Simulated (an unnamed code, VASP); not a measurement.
Ga2O3 in VASP and in the unnamed code

File INCAR:

```
PREC = Accurate ; ENCUT = 520
EDIFF = 1E-6 ; ISMEAR = 0
SIGMA = 0.05 ; LREAL = False
LASPH = True ; NELM = 100
ALGO = Normal ; ISIF = 2
LWAVE = False ; LCHARG = False
GGA = PE ; NBANDS = 55
```

Contents of KPOINTS:

```
regular mesh
0
Gamma
  6 6 6
```

File POSCAR:

```
Ga2O3
1.0
    2.5287245560      1.4599598031      4.6545610942
   -2.5287245560      1.4599598031      4.6545610942
    0.0000000000     -2.9199196063      4.6545610941
Ga O
4 6
Direct
    0.3558687539      0.3558687539      0.3558687539
    0.1441312461      0.1441312461      0.1441312461
    0.6441312461      0.6441312461      0.6441312461
    0.8558687539      0.8558687539      0.8558687539
    0.5531733332      0.9468266668      0.2500000000
    0.2500000000      0.5531733332      0.9468266668
    0.9468266668      0.2500000000      0.5531733332
    0.4468266668      0.0531733332      0.7500000000
    0.7500000000      0.4468266668      0.0531733332
    0.0531733332      0.7500000000      0.4468266668
```

Input for the unnamed code:

```yaml
crystal:
  lattice:
    - [2.528724556, 1.4599598031, 4.6545610942]
    - [-2.528724556, 1.4599598031, 4.6545610942]
    - [0.0, -2.9199196063, 4.6545610941]
  atoms:
    - { symbol: Ga, position: [0.3558687539, 0.3558687539, 0.3558687539] }
    - { symbol: Ga, position: [0.1441312461, 0.1441312461, 0.1441312461] }
    - { symbol: Ga, position: [0.6441312461, 0.6441312461, 0.6441312461] }
    - { symbol: Ga, position: [0.8558687539, 0.8558687539, 0.8558687539] }
    - { symbol: O, position: [0.5531733332, 0.9468266668, 0.25] }
    - { symbol: O, position: [0.25, 0.5531733332, 0.9468266668] }
    - { symbol: O, position: [0.9468266668, 0.25, 0.5531733332] }
    - { symbol: O, position: [0.4468266668, 0.0531733332, 0.75] }
    - { symbol: O, position: [0.75, 0.4468266668, 0.0531733332] }
    - { symbol: O, position: [0.0531733332, 0.75, 0.4468266668] }
basis:
  ecutwfc: 420
kpoints:
  mp_grid: { grid: [6, 6, 6] }
hamiltonian:
  xc: pbe
scf:
  occupations: { method: gaussian, width: 0.05 }
output:
  forces: true
  stress: true
  eigenvalues: true
```

Change from the starting cell: strain +0.000 along x and y, +0.025 along z, atoms carried along.

Alike in both runs: task single point; functional PBE; k mesh 6 × 6 × 6; occupations gaussian, width 0.05 eV; no spin polarisation.

```csv
,VASP,unnamed code
version,VASP 6.6.1,unnamed code
potentials or method,"VASP PAW PBE potentials, release 64 (Ga_d, O)","scalar-relativistic, plane waves, PAW"
plane-wave cutoff (eV),520,420
valence electrons in the cell,88,88
```

|  | VASP | unnamed code | unnamed code less VASP |
| --- | --- | --- | --- |
| gap on the k mesh at the Fermi level (eV) | 2.14 | 2.15 | +0.009 |
| least direct gap on the mesh (eV) | 2.33 | 2.34 | +0.009 |
| pressure (GPa) | -3.3 | -4.2 | -0.91 |
| traceless stress, the component that is largest in VASP (GPa) | -3.86 | -3.78 | +0.085 |
| rms of the force components (eV/Å) | 0.037 | 0.038 | +0.0007 |

Atom by atom the forces differ by 0.003 eV/Å (rms over components).

Time and hardware:

|  | VASP | unnamed code |
| --- | --- | --- |
| wall time | not given | 5.3 s |
| run on | 1 core | 2 threads |
| processor | Intel Xeon Platinum 8259CL (Skylake/Cascade Lake) | Arm Neoverse V1 |
| launch command | `mpirun -np 1 vasp_std > vasp.out` | `dft run input.yaml --threads 2 --pin off --max-ram 5120MiB --backend cpu --events-out ev --progress --plain --runs-dir out` |

Each run was timed once on a host shared with other jobs, which can slow it. A time includes anything else that the run computed. The unnamed code was a development build.
